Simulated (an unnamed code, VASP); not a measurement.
# Ta2N: VASP beside the unnamed code

The input INCAR:

```
PREC = Accurate
ENCUT = 520
EDIFF = 1E-6
ISMEAR = 0
SIGMA = 0.15
LREAL = F
LASPH = T
NELM = 100
ALGO = Normal
ISIF = 2
LWAVE = F
LCHARG = F
NBANDS = 50
```

File KPOINTS:

```
Automatic mesh
0
Gamma
  9 9 8
```

Contents of POSCAR:

```
Ta2N
1.0
    5.3004953848      0.0000000000      0.0000000000
   -2.6502476924      4.5903636559      0.0000000000
    0.0000000000      0.0000000000      4.7524241620
Ta N
6 3
Direct
    0.6430231761      0.6430231761      0.7526041962
    0.0000000000      0.3569768239      0.7526041962
    0.3569768239      0.0000000000      0.7526041962
    0.3569768239      0.3569768239      0.2473958038
    0.0000000000      0.6430231761      0.2473958038
    0.6430231761      0.0000000000      0.2473958038
    0.6666666667      0.3333333333      0.5000000000
    0.3333333333      0.6666666667      0.5000000000
    0.0000000000      0.0000000000      0.0000000000
```

Input for the unnamed code:

```yaml
crystal:
  lattice:
    - [5.3004953848, 0.0, 0.0]
    - [-2.6502476924, 4.5903636559, 0.0]
    - [0.0, 0.0, 4.752424162]
  atoms:
    - { symbol: Ta, position: [0.6430231761, 0.6430231761, 0.7526041962] }
    - { symbol: Ta, position: [0.0, 0.3569768239, 0.7526041962] }
    - { symbol: Ta, position: [0.3569768239, 0.0, 0.7526041962] }
    - { symbol: Ta, position: [0.3569768239, 0.3569768239, 0.2473958038] }
    - { symbol: Ta, position: [0.0, 0.6430231761, 0.2473958038] }
    - { symbol: Ta, position: [0.6430231761, 0.0, 0.2473958038] }
    - { symbol: "N", position: [0.6666666667, 0.3333333333, 0.5] }
    - { symbol: "N", position: [0.3333333333, 0.6666666667, 0.5] }
    - { symbol: "N", position: [0.0, 0.0, 0.0] }
basis:
  ecutwfc: 520.0
kpoints:
  mp_grid: { grid: [9, 9, 8] }
hamiltonian:
  xc: lda
  pseudopotentials: { kind: paw, paw: { folder: soft_1 } }
scf:
  occupations: { method: gaussian, width: 0.15 }
output:
  forces: true
  stress: true
  eigenvalues: true
```

Alike in both runs: task single point; functional LDA; k mesh 9 × 9 × 8; occupations gaussian, width 0.15 eV; no spin polarisation.

|  | VASP | unnamed code |
| --- | --- | --- |
| version | VASP 6.6.1 | unnamed code |
| potentials or method | VASP PAW LDA potentials, release 64 (Ta_pv, N), cutoff 520 eV | scalar-relativistic, plane waves, PAW |
| valence electrons in the cell | 81 | 93 |

VASP gave:

| Item | Value |
| --- | --- |
| gap on the k mesh at the Fermi level (eV) | none |
| pressure (GPa) | 6.3 |
| traceless stress, the component that is largest in VASP (GPa) | 8.67 |
| rms of the force components (eV/Å) | 1.553 |

Problem. What did the unnamed code give for the same quantities?

Solution. gap on the k mesh at the Fermi level (eV): none; pressure (GPa): 4.7; traceless stress, the component that is largest in VASP (GPa): 8.68; rms of the force components (eV/Å): 1.538.

LDA's correlation is that of Perdew and Zunger in VASP and of Perdew and Wang (1992) in the unnamed code. Atom by atom the forces differ by 0.018 eV/Å (rms over components). A gap of «none» marks a metal or a gap that the smearing closes. VASP's potentials hold 81 valence electrons a cell and the unnamed code's 93, so a difference there can come from the potentials and not from the codes.

Neither program's run includes spin-orbit coupling.

Cost of the runs:

- unnamed code: 8.7 s of wall time on 4 threads of an AMD EPYC 7R43 (Zen 3), started by `dft run input.yaml --threads 4 --pin off --max-ram 8192MiB --backend cpu --events-out ev --progress --plain --runs-dir out`.

Each run was timed once on a host shared with other jobs, which can slow it. A time includes anything else that the run computed. The unnamed code was a development build. These times show the scale of the cost.
